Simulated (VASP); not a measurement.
# IrS (P4/mmm) in VASP: a series of runs

IrS is run at these levels: PBE; tasks: relaxation of cell and atoms, single point.

All numbers are computed with VASP 6.6.1; they aren't measurements. Logs are shortened: lines on timing, memory, paths and dates and some standing lists are left out, and cuts for length are marked.

## (1) The cell of the first run

It takes space group P4/mmm (No. 123, tetragonal). Conventional cell: a = 2.911 Å, b = 2.911 Å, c = 3.347 Å, α = 90.00°, β = 90.00°, γ = 90.00°. Ir (site symmetry 4/mmm) has 8 S at 2.65 Å and 6 Ir at 2.91 to 3.35 Å within 3.5 Å. Within 3.5 Å of S (site symmetry 4/mmm) lie 8 Ir at 2.65 Å and 6 S at 2.91 to 3.35 Å.

## (2) Relaxation of cell and atoms, PBE

INCAR

```
SYSTEM = IrS
ALGO = Normal
EDIFF = 1E-7
EDIFFG = -0.04
ENCUT = 500
GGA = PE
GGA_COMPAT = .FALSE.
IBRION = 2
ISIF = 3
ISMEAR = 0
LASPH = .TRUE.
LCHARG = .FALSE.
LREAL = .FALSE.
LWAVE = .FALSE.
NELM = 120
NELMIN = 4
NSW = 90
PREC = Accurate
SIGMA = 0.1
```

KPOINTS

```
k-points
0
G
  6 6 6
  0 0 0
```

POSCAR

```
IrS
1.0
    2.9113650334      0.0000000000      0.0000000000
    0.0000000000      2.9113650334      0.0000000000
    0.0000000000      0.0000000000      3.3473855018
Ir S
1 1
Direct
    0.5000000000      0.5000000000      0.5000000000
    0.0000000000      0.0000000000      0.0000000000
```

Potentials or basis: VASP PAW PBE potentials, release 64 (Ir, S).

Run with:

```sh
$ cat potpaw_PBE.64/Ir/POTCAR potpaw_PBE.64/S/POTCAR > POTCAR
$ mpirun -np 1 vasp_std > vasp.out
```

OUTCAR:

```text
SYSTEM = IrS
   EDIFF = 1E-7
   EDIFFG = -0.04
   ENCUT = 500
   GGA = PE
   IBRION = 2
   ISIF = 3
   ISMEAR = 0
   LASPH = .TRUE.
   LREAL = .FALSE.
   NELM = 120
   NELMIN = 4
   NSW = 90
   PREC = Accurate

 ion  position               nearest neighbor table
   1  0.500  0.500  0.500-   2 2.65   2 2.65   2 2.65   2 2.65   2 2.65   2 2.65   2 2.65   2 2.65

   2  0.000  0.000  0.000-   1 2.65   1 2.65   1 2.65   1 2.65   1 2.65   1 2.65   1 2.65   1 2.65

  LATTYP: Found a simple tetragonal cell.
 ALAT       =     2.9113650334
 C/A-ratio  =     1.1497649602

  Lattice vectors:

 A1 = (   2.9113650334,   0.0000000000,   0.0000000000)
 A2 = (   0.0000000000,   2.9113650334,   0.0000000000)
 A3 = (   0.0000000000,   0.0000000000,   3.3473855018)

Analysis of symmetry for initial positions (statically):
=====================================================================
 Subroutine PRICEL returns:
 Original cell was already a primitive cell.

 Routine SETGRP: Setting up the symmetry group for a
 simple tetragonal supercell.

 Subroutine GETGRP returns: Found 16 space group operations
 (whereof 16 operations were pure point group operations)
 out of a pool of 16 trial point group operations.

The static configuration has the point symmetry D_4h.

Analysis of symmetry for dynamics (positions and initial velocities):
=====================================================================
 Subroutine PRICEL returns:
 Original cell was already a primitive cell.

 Routine SETGRP: Setting up the symmetry group for a
 simple tetragonal supercell.

 Subroutine GETGRP returns: Found 16 space group operations
 (whereof 16 operations were pure point group operations)
 out of a pool of 16 trial point group operations.

The dynamic configuration has the point symmetry D_4h.

 Subroutine INISYM returns: Found 16 space group operations
 (whereof 16 operations are pure point group operations),
 and found     1 'primitive' translations

----------------------------------------------------------------------------------------

                                     Primitive cell

  volume of cell :      28.3726

  direct lattice vectors                    reciprocal lattice vectors
     2.911365033  0.000000000  0.000000000     0.343481490  0.000000000  0.000000000
     0.000000000  2.911365033  0.000000000     0.000000000  0.343481490  0.000000000
     0.000000000  0.000000000  3.347385502     0.000000000  0.000000000  0.298740614

  length of vectors
     2.911365033  2.911365033  3.347385502     0.343481490  0.343481490  0.298740614

  position of ions in fractional coordinates (direct lattice)
     0.500000000  0.500000000  0.500000000
     0.000000000  0.000000000  0.000000000

  ion indices of the primitive-cell ions
   primitive index   ion index
                 1           1
                 2           2

----------------------------------------------------------------------------------------

 KPOINTS: k-points

Automatic generation of k-mesh.
 Grid dimensions read from file:
 generate k-points for:    6    6    6

 Generating k-lattice:

  Cartesian coordinates                     Fractional coordinates (reciprocal lattice)
     0.057246915  0.000000000  0.000000000     0.166666667  0.000000000  0.000000000
     0.000000000  0.057246915  0.000000000     0.000000000  0.166666667  0.000000000
     0.000000000  0.000000000  0.049790102     0.000000000  0.000000000  0.166666667

  Length of vectors
     0.057246915  0.057246915  0.049790102

  Shift w.r.t. Gamma in fractional coordinates (k-lattice)
     0.000000000  0.000000000  0.000000000

 Subroutine IBZKPT returns following result:
 ===========================================

 Found     40 irreducible k-points:

 Following reciprocal coordinates:
            Coordinates               Weight
  0.000000  0.000000  0.000000      1.000000
  0.166667  0.000000  0.000000      4.000000
  0.333333  0.000000  0.000000      4.000000
  0.500000  0.000000  0.000000      2.000000
  0.166667  0.166667  0.000000      4.000000
  0.333333  0.166667  0.000000      8.000000
[... 16 lines left out ...]
  0.333333  0.000000  0.333333      8.000000
  0.500000  0.000000  0.333333      4.000000
 [... further k-points ...]
   k-points           NKPTS =     40   k-points in BZ     NKDIM =     40   number of bands    NBANDS=     11
   number of dos      NEDOS =    301   number of ions     NIONS =      2
   total plane-waves  NPLWV =  13824
   dimension x,y,z NGX =    24 NGY =   24 NGZ =   24
   dimension x,y,z NGXF=    48 NGYF=   48 NGZF=   48
   ions per type =               1   1
   NGX,Y,Z   is equivalent  to a cutoff of  13.70, 13.70, 11.92 a.u.
   NGXF,Y,Z  is equivalent  to a cutoff of  27.41, 27.41, 23.84 a.u.
 SYSTEM =  IrS
   PREC   = accura    normal or accurate (medium, high low for compatibility)
   ISTART =      0    job   : 0-new  1-cont  2-samecut
   ICHARG =      2    charge: 1-file 2-atom 10-const
[... 80 lines left out ...]
      1      -4.4112      2.00000
      2       1.9048      2.00000
      3       3.8145      2.00000
      4       5.5248      2.00000
      5       7.0254      2.00000
      6       8.2472      2.00000
      7       9.5133      2.00000
      8       9.7394      1.99991
      9      10.5809      0.00000
     10      12.5975      0.00000
     11      18.8251      0.00000

 [... further k-points ...]

------------------------ aborting loop because EDIFF is reached ----------------------------------------

  FORCE on cell =-STRESS in cart. coord.  units (eV):
  Direction    XX          YY          ZZ          XY          YZ          ZX
  --------------------------------------------------------------------------------------
  -------------------------------------------------------------------------------------
  Total        0.0810633      0.0810633     -0.0794512      0.0000000      0.0000000      0.0000000
  in kB        4.5775793      4.5775793     -4.4865469      0.0000000      0.0000000      0.0000000
  external PRESSURE =       1.5562039 kB  Pullay stress =       0.0000000 kB

 VOLUME and BASIS-vectors are now :
 -----------------------------------------------------------------------------
  energy-cutoff  :      500.00
  volume of cell :       28.37
      direct lattice vectors                 reciprocal lattice vectors
     2.911365033  0.000000000  0.000000000     0.343481490  0.000000000  0.000000000
     0.000000000  2.911365033  0.000000000     0.000000000  0.343481490  0.000000000
     0.000000000  0.000000000  3.347385502     0.000000000  0.000000000  0.298740614

 POSITION                                       TOTAL-FORCE (eV/Angst)
 -----------------------------------------------------------------------------------
      1.45568      1.45568      1.67369         0.000000      0.000000      0.000000
      0.00000      0.00000      0.00000         0.000000      0.000000      0.000000
 -----------------------------------------------------------------------------------
    total drift:                                0.000000      0.000000     -0.000000

  FREE ENERGIE OF THE ION-ELECTRON SYSTEM (eV)
  ---------------------------------------------------
  free  energy   TOTEN  =       -11.6913918775 eV

  energy  without entropy=      -11.6768866262  energy(sigma->0) =      -11.68413925

--------------------------------------- Ionic step        2  -------------------------------------------

 number of electron      15.0000001 magnetization

 Free energy of the ion-electron system (eV)
  ---------------------------------------------------
  ext. energy  EPLUGINS =         0.00000000
  ---------------------------------------------------
  free energy    TOTEN  =       -11.69163989 eV

  energy without entropy =      -11.67676147  energy(sigma->0) =      -11.68420068

 E-fermi :   9.9872     XC(G=0): -12.8269

 val. band max:        9.9577770240   @ k =   0.3333   0.3333   0.1667
 cond. band min:      10.0173018420   @ k =   0.3333   0.1667   0.1667
 fundamental gap:      0.0595248180
 Fermi energy:         9.9872293596

 k-point     1 :       0.0000    0.0000    0.0000
  band No.  band energies     occupation
      1      -6.7932      2.00000
      2       4.8838      2.00000
      3       4.8936      2.00000
      4       6.1349      2.00000
      5       8.4663      2.00000
      6       8.4663      2.00000
      7       8.5409      2.00000
      8       8.5409      2.00000
      9       9.2185      2.00000
     10      11.1246      0.00000
     11      18.3209      0.00000
[... 310 lines left out ...]
  band No.  band energies     occupation
      1      -4.4292      2.00000
      2       1.8965      2.00000
      3       3.7962      2.00000
      4       5.5179      2.00000
      5       6.9854      2.00000
      6       8.2062      2.00000
      7       9.4795      2.00000
      8       9.7233      1.99981
      9      10.5334      0.00000
     10      12.5501      0.00000
     11      18.7911      0.00000

 [... further k-points ...]

------------------------ aborting loop because EDIFF is reached ----------------------------------------

  FORCE on cell =-STRESS in cart. coord.  units (eV):
  Direction    XX          YY          ZZ          XY          YZ          ZX
  --------------------------------------------------------------------------------------
  -------------------------------------------------------------------------------------
  Total       -0.0285276     -0.0285276     -0.0772721      0.0000000      0.0000000      0.0000000
  in kB       -1.6077294     -1.6077294     -4.3548233      0.0000000      0.0000000      0.0000000
  external PRESSURE =      -2.5234274 kB  Pullay stress =       0.0000000 kB

 VOLUME and BASIS-vectors are now :
 -----------------------------------------------------------------------------
  energy-cutoff  :      500.00
  volume of cell :       28.43
      direct lattice vectors                 reciprocal lattice vectors
     2.917057785  0.000000000  0.000000000     0.342811173  0.000000000  0.000000000
     0.000000000  2.917057785  0.000000000     0.000000000  0.342811173  0.000000000
     0.000000000  0.000000000  3.340970340    -0.000000000  0.000000000  0.299314241

 POSITION                                       TOTAL-FORCE (eV/Angst)
 -----------------------------------------------------------------------------------
      1.45853      1.45853      1.67049         0.000000      0.000000      0.000000
      0.00000      0.00000      0.00000         0.000000      0.000000      0.000000
 -----------------------------------------------------------------------------------
    total drift:                                0.000000      0.000000     -0.000000

  FREE ENERGIE OF THE ION-ELECTRON SYSTEM (eV)
  ---------------------------------------------------
  free  energy   TOTEN  =       -11.6916398856 eV

  energy  without entropy=      -11.6767614666  energy(sigma->0) =      -11.68420068

 reached required accuracy - stopping structural energy minimisation
```

Run time: 22 s. Hardware: 1 thread of Intel Xeon 8481C, shared host; peak memory 0.15 GiB.

What came out:

```
Free energy                           : -11.6916 eV
Relaxed volume                        : 14.21 Å³/atom
Relaxed cell                          : a = 2.917 Å, b = 2.917 Å, c = 3.341 Å, α = 90.00°, β = 90.00°, γ = 90.00°
Space group after relaxing (to 0.1 Å) : P4/mmm (No. 123)
Energy gained by relaxing             : 0.1 meV/atom
Ionic steps                           : 2
Pressure after relaxing               : -0.3 GPa
Band gap on the k mesh                : zero (an odd number of electrons rules out a gap without spin polarisation)
```

Step by step:
| step | energy change (eV) | largest force (eV/Å) | pressure (GPa) | volume (Å³) |
| --- | --- | --- | --- | --- |
| 1 | 0.0000 | 0.0000 | 0.16 | 28.37 |
| 2 | -0.0002 | 0.0000 | -0.25 | 28.43 |

Final structure:
```yaml
crystal:
  lattice:
    - [2.91706, 0.00000, 0.00000]
    - [0.00000, 2.91706, 0.00000]
    - [0.00000, 0.00000, 3.34097]
  atoms:
    - { symbol: Ir, position: [0.50000, 0.50000, 0.50000] }
    - { symbol: S, position: [0.00000, 0.00000, 0.00000] }
```

Caveat: spin-orbit coupling is left out, which moves the levels of the heavy elements; an odd number of electrons without spin polarisation forces a metal; a magnetic or distorted state may lie lower.

## (3) Relaxation of cell and atoms, PBE

This run uses another cell than the first one, of 18.03 Å³/atom.

INCAR

```
ALGO     = Normal         # electronic algorithm
EDIFF    = 1E-7           # SCF threshold, eV
EDIFFG   = -0.04          # ionic threshold
ENCUT    = 500            # plane-wave cutoff, eV
GGA      = PE             # functional
GGA_COMPAT= False        
IBRION   = 2              # ionic algorithm
ISIF     = 3              # what is computed and relaxed
ISMEAR   = 0              # smearing method
LASPH    = True           # aspherical terms in the spheres
LCHARG   = False          # write CHGCAR
LREAL    = False          # projectors in reciprocal space
LWAVE    = False          # write WAVECAR
NELM     = 120            # most SCF steps
NELMIN   = 4            
NSW      = 90             # ionic steps
PREC     = Accurate       # precision mode
SIGMA    = 0.1            # smearing width, eV
```

KPOINTS

```
k-points
0
Gamma
  6 6 4
```

POSCAR

```
IrS
1.0
    3.0189833613      0.0000000000      0.0000000000
    0.0000000000      3.0189833613      0.0000000000
    0.0000000000      0.0000000000      3.9570246200
Ir S
1 1
Direct
    0.5000000000      0.5000000000      0.5000000000
    0.0000000000      0.0000000000      0.0000000000
```

Potentials or basis: VASP PAW PBE potentials, release 64 (Ir, S).

Run with:

```sh
$ cat potpaw_PBE.64/Ir/POTCAR potpaw_PBE.64/S/POTCAR > POTCAR
$ mpirun -np 1 vasp_std > vasp.out
```

Wall time 1.7 min (1 thread of Intel Xeon 8481C, shared host); peak memory 0.16 GiB.

Results (log left out):

```
Free energy                           : -11.7288 eV
Relaxed volume                        : 14.21 Å³/atom
Relaxed cell                          : a = 2.913 Å, b = 2.913 Å, c = 3.350 Å, α = 90.00°, β = 90.00°, γ = 90.00°
Space group after relaxing (to 0.1 Å) : P4/mmm (No. 123)
Energy gained by relaxing             : 471.0 meV/atom
Ionic steps                           : 10
Pressure after relaxing               : 0.0 GPa
Band gap on the k mesh                : zero (an odd number of electrons rules out a gap without spin polarisation)
```

Step by step:
```
step  energy change (eV)  largest force (eV/Å)  pressure (GPa)  volume (Å³)
   1              0.0000                0.0000          -25.56        36.07
   2              0.1046                0.0000           73.72        22.98
   3             -0.8558                0.0000           -0.06        28.53
   4             -0.8578                0.0000            1.40        28.32
   5             -0.8580                0.0000            2.46        28.18
   6             -0.9382                0.0000            2.15        28.13
   7             -0.9397                0.0000            2.32        28.10
   8             -0.9399                0.0000            2.27        28.11
   9             -0.9373                0.0000           -3.16        28.88
  10             -0.9420                0.0000           -0.01        28.41
```

Final structure:
```xyz
2
Lattice="2.9125 0.0000 0.0000 0.0000 2.9125 0.0000 0.0000 0.0000 3.3496" Properties=species:S:1:pos:R:3 pbc="T T T"
Ir    1.4563    1.4563    1.6748
S     0.0000    0.0000    0.0000
```

Levels at points of the mesh, in eV from the Fermi level:
```tsv
k point	band 6	band 7	band 8	band 9	band 10	band 11
(0.00, 0.00, 0.00)	-1.53	-1.51	-1.51	-0.82	1.10	8.28
(0.50, 0.00, 0.00)	-1.08	0.56	2.29	2.52	4.02	6.25
(0.50, 0.50, 0.00)	-3.47	-2.41	-1.82	0.62	3.64	9.28
(0.00, 0.00, 0.50)	-1.43	-0.68	2.72	2.72	5.71	6.14
(0.50, 0.00, 0.50)	-2.03	-1.11	-0.58	-0.23	2.24	10.03
(0.50, 0.50, 0.50)	0.65	2.03	2.20	2.20	2.26	2.87
```

Caveat: the k points lie up to 0.47 Å⁻¹ apart in the final cell, too coarse for converged energies and pressures of a metal; the volume moved by over 15 % at a fixed basis, so the end points are rough; spin-orbit coupling is left out, which moves the levels of the heavy elements; an odd number of electrons without spin polarisation forces a metal; a magnetic or distorted state may lie lower.

## (4) Single point, PBE

INCAR

```
ALGO = Normal ; EDIFF = 1E-6
ENCUT = 500 ; GGA = PE
GGA_COMPAT = F ; ISIF = 2
ISMEAR = 0 ; LASPH = T
LCHARG = F ; LREAL = F
LWAVE = F ; NBANDS = 14
NELM = 120 ; PREC = Accurate
SIGMA = 0.1
```

KPOINTS is that of step 3.

POSCAR

```
IrS
1.0
    2.9113650334      0.0000000000      0.0000000000
    0.0000000000      2.9113650334      0.0000000000
    0.0000000000      0.0000000000      3.3473855018
Ir S
1 1
Direct
    0.5000000000      0.5000000000      0.5000000000
    0.0000000000      0.0000000000      0.0000000000
```

Run with:

```sh
$ cat potpaw_PBE.64/Ir/POTCAR potpaw_PBE.64/S/POTCAR > POTCAR
$ mpirun -np 1 vasp_std > vasp.out
```

Wall time 6.2 s (1 thread of Intel Xeon 8481C, shared host); peak memory 0.14 GiB.

Results (log left out):

| Item | Value |
| --- | --- |
| Free energy | -11.7267 eV |
| Pressure | 0.2 GPa |
| Band gap on the k mesh | zero (an odd number of electrons rules out a gap without spin polarisation) |

Levels at points of the mesh, in eV from the Fermi level:
```csv
k point,band 4,band 5,band 6,band 7,band 8,band 9,band 10,band 11,band 12,band 13
"(0.00, 0.00, 0.00)",-3.94,-1.53,-1.53,-1.51,-1.51,-0.83,1.11,8.28,9.33,16.22
"(0.50, 0.00, 0.00)",-4.19,-3.90,-1.09,0.56,2.30,2.52,4.02,6.25,6.83,7.28
"(0.50, 0.50, 0.00)",-4.26,-3.47,-3.47,-2.41,-1.83,0.62,3.65,9.29,9.29,11.72
"(0.00, 0.00, 0.50)",-4.10,-4.10,-1.43,-0.69,2.73,2.73,5.70,6.15,7.46,9.27
"(0.50, 0.00, 0.50)",-5.31,-2.57,-2.04,-1.11,-0.58,-0.23,2.24,10.03,10.49,11.70
"(0.50, 0.50, 0.50)",-8.03,-0.32,0.65,2.02,2.21,2.21,2.26,2.26,2.88,7.06
```

Caveat: the k points lie up to 0.47 Å⁻¹ apart, too coarse for converged energies and pressures of a metal; spin-orbit coupling is left out, which moves the levels of the heavy elements; an odd number of electrons without spin polarisation forces a metal; a magnetic or distorted state may lie lower.

## (5) The runs side by side

```tsv
task	cell	k mesh	gap on the mesh (eV)	pressure (GPa)	relaxed volume (Å³/atom)
relaxation of cell and atoms	relaxed from a = 2.911, b = 2.911, c = 3.347 Å, 2 atoms	6 × 6 × 6	none	-0.3	14.21
relaxation of cell and atoms	relaxed from a = 3.019, b = 3.019, c = 3.957 Å, 2 atoms	6 × 6 × 4	none	0.0	14.21
single point	a = 2.911, b = 2.911, c = 3.347 Å, 2 atoms	6 × 6 × 4	none	0.2	-
```

Alike in all rows: level PBE; potentials or basis VASP PAW PBE potentials, release 64 (Ir, S); no spin polarisation; cutoff (eV) 500; smearing gaussian 0.1 eV.

Caveats: some runs use coarse meshes; spin-orbit coupling is left out, which moves the levels of the heavy elements; an odd number of electrons without spin polarisation forces a metal; a magnetic or distorted state may lie lower; the volume moved by over 15 % at a fixed basis, so the end points are rough (at least some runs).

Total energies depend on the potentials used, so only differences within one code and one set of settings carry meaning.

The gap in the log of VASP goes by the Fermi energy; the results here count the filled bands.